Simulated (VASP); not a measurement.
## TiSi2: single point with PBE

The system is TiSi2.

```
Ti Si
1.0
     1.84509   -6.64191    0.00000
     1.84509    6.64191    0.00000
     0.00000    0.00000    3.72316
Ti Si
2 4
Cartesian
  1.8451 -5.2711 2.7924
  1.8451 5.2711 0.9308
  1.8451 -0.7856 2.7924
  1.8451 0.7856 0.9308
  1.8451 3.3232 2.7924
  1.8451 -3.3232 0.9308
```

```
Program             : VASP 6.6.1
Task                : single point
Functional          : PBE
Potentials or basis : VASP PAW PBE potentials, release 64 (Ti_sv, Si)
Cutoff              : 520 eV
k mesh              : 12 × 12 × 12
Occupations         : gaussian, width 0.15 eV
Spin                : no spin polarisation
```

```json
{
 "Pressure": "-7.6 GPa",
 "Largest force": "0.261 eV/Å",
 "Band gap on the k mesh": "zero (bands 20 and 21 overlap by 0.87 eV)"
}
```

Forces on the atoms (eV/Å):
```
Ti   0.000 -0.261  0.000
Ti   0.000  0.261  0.000
Si   0.000 -0.080  0.000
Si   0.000  0.080  0.000
Si   0.000  0.024  0.000
Si   0.000 -0.024  0.000
```

Stress tensor (GPa, compression positive):
```
-11.10   0.00   0.00
  0.00   0.46   0.00
  0.00   0.00 -12.06
```

Levels at points of the mesh, in eV from the Fermi level:
```
           k point  band 17  band 18  band 19  band 20  band 21  band 22  band 23  band 24
(0.00, 0.00, 0.00)    -2.18    -1.68    -1.62     0.35     0.44     0.72     0.82     1.09
(0.50, 0.00, 0.00)    -1.69    -1.06    -0.67    -0.51    -0.48     0.59     1.08     1.33
(0.50, 0.50, 0.00)    -2.44    -2.12    -0.86     0.26     0.50     0.51     0.83     0.93
(0.00, 0.00, 0.50)    -1.25    -1.25    -0.06    -0.06     1.09     1.09     1.34     1.34
(0.50, 0.00, 0.50)    -2.81    -2.81    -2.20    -2.20     1.56     1.56     1.56     1.56
(0.50, 0.50, 0.50)    -2.07    -2.07    -0.98    -0.98     0.34     0.34     1.38     1.38
```

Wall time 19 min on 1 thread of Oxide Virtual Turin-like Processor, on a shared host, peak memory 0.71 GiB.

Caveat: the stress differs along the axes, from -12 to 0 GPa.
